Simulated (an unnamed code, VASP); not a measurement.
## GaP: VASP beside the unnamed code

```
Ga P
1.0
     0.01205    2.72172    2.76996
     2.72063    0.01793    2.76408
     2.71638    2.71160    0.02217
Ga P
1 1
Direct
  0.00000 0.00000 0.00000
  0.75000 0.75000 0.75000
```

Alike in both runs: functional r2SCAN; dispersion rVV10; k mesh 7 × 7 × 7; no spin polarisation.

|  | VASP | unnamed code |
| --- | --- | --- |
| version | VASP 6.6.1 | unnamed code |
| potentials or method | VASP PAW PBE potentials, release 64 (Ga_d, P) | unnamed-code PAW |
| plane-wave cutoff (eV) | 520 | 500 |
| occupations | methfessel-paxton of order 1, width 0.01 eV | cold, width 0.01 eV |
| valence electrons in the cell | 18 | 18 |
| task | single point | atomic charges |

```csv
,VASP,unnamed code,unnamed code less VASP
gap on the k mesh at the Fermi level (eV),1.70,1.69,-0.006
least direct gap on the mesh (eV),2.27,2.29,+0.019
pressure (GPa),-0.7,-0.7,+0.06
"traceless stress, the component that is largest in VASP (GPa)",-0.97,-0.96,+0.009
rms of the force components (eV/Å),0.051,0.051,+0.0003
```

VASP's potentials were made for PBE, not for r2SCAN. Atom by atom the forces differ by 0.000 eV/Å (rms over components).

Noted on the unnamed code's run: odd divisions of the mesh miss points on the zone boundary, where band edges often lie, so the gap on the mesh can be too wide.

How long it took:

- unnamed code: 45 s of wall time on 1 thread of an Intel Xeon Platinum 8581C (Emerald Rapids), started by `dft run input.yaml --threads 1 --pin off --max-ram 2560MiB --backend cpu --events-out ev --progress --plain --runs-dir out`.

Each time is that of a single run on a shared host, so it is rough. A run may also have computed things that aren't shown. The unnamed code was a development build. These times show the scale of the cost.
